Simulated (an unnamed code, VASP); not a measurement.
Ge in VASP and in the unnamed code

INCAR

```
SYSTEM = Ge
PREC = Accurate
ENCUT = 520
EDIFF = 1E-7
ISMEAR = 0
SIGMA = 0.15
LREAL = .FALSE.
LASPH = .TRUE.
NELM = 60
ALGO = Normal
ISIF = 2
LWAVE = .FALSE.
LCHARG = .FALSE.
GGA = PS
NBANDS = 21
```

Contents of KPOINTS:

```
Automatic mesh
0
G
  24 24 24
  0 0 0
```

The input POSCAR:

```
Ge
1.0
   -2.5637634424      2.5621121165      1.3967991573
    2.5637634424     -2.5621121165      1.3967991573
    2.5637634424      2.5621121165     -1.3967991573
Ge
2
Direct
    0.1246462106      0.8746462106      0.2500000000
    0.8753537894      0.1253537894      0.7500000000
```

Input for the unnamed code:

```yaml
crystal:
  lattice:
    - [-2.5637634457, 2.5621121131, 1.3967991573]
    - [2.5637634457, -2.5621121131, 1.3967991573]
    - [2.5637634457, 2.5621121131, -1.3967991573]
  atoms:
    - { symbol: Ge, position: [0.1246462076, 0.8746462076, 0.25] }
    - { symbol: Ge, position: [0.8753537924, 0.1253537924, 0.75] }
basis:
  ecutwfc: 420
kpoints:
  mp_grid: { grid: [24, 24, 24] }
hamiltonian:
  xc: pbesol
scf:
  occupations: { method: gaussian, width: 0.15 }
output:
  forces: true
  stress: true
  eigenvalues: true
```

Alike in both runs: task single point; functional PBEsol; k mesh 24 × 24 × 24; occupations gaussian, width 0.15 eV; no spin polarisation.

|  | VASP | unnamed code |
| --- | --- | --- |
| version | VASP 6.6.1 | unnamed code |
| potentials or method | VASP PAW PBE potentials, release 64 (Ge_d) | scalar-relativistic, plane waves, PAW |
| plane-wave cutoff (eV) | 520 | 420 |
| valence electrons in the cell | 28 | 28 |

|  | VASP | unnamed code | unnamed code less VASP |
| --- | --- | --- | --- |
| gap on the k mesh at the Fermi level (eV) | none | none | - |
| pressure (GPa) | 0.0 | 0.0 | -0.02 |
| traceless stress, the component that is largest in VASP (GPa) | 0.53 | 0.52 | -0.018 |

VASP's potentials were made for PBE, not for PBEsol. A gap of «none» marks a metal or a gap that the smearing closes.

Run times:

|  | VASP | unnamed code |
| --- | --- | --- |
| wall time | not given | 16 s |
| run on | 1 core | 2 threads |
| processor | Intel Xeon Platinum 8488C (Sapphire Rapids) | Intel Xeon 6975P-C (Granite Rapids) |
| launch command | `mpirun -np 1 vasp_std > vasp.out` | `dft run input.yaml --threads 2 --pin off --max-ram 5120MiB --backend cpu --events-out ev --progress --plain --runs-dir out` |

Each time is that of a single run on a shared host, so it is rough. A run may also have computed things that aren't shown. The unnamed code was a development build. These times show the scale of the cost.
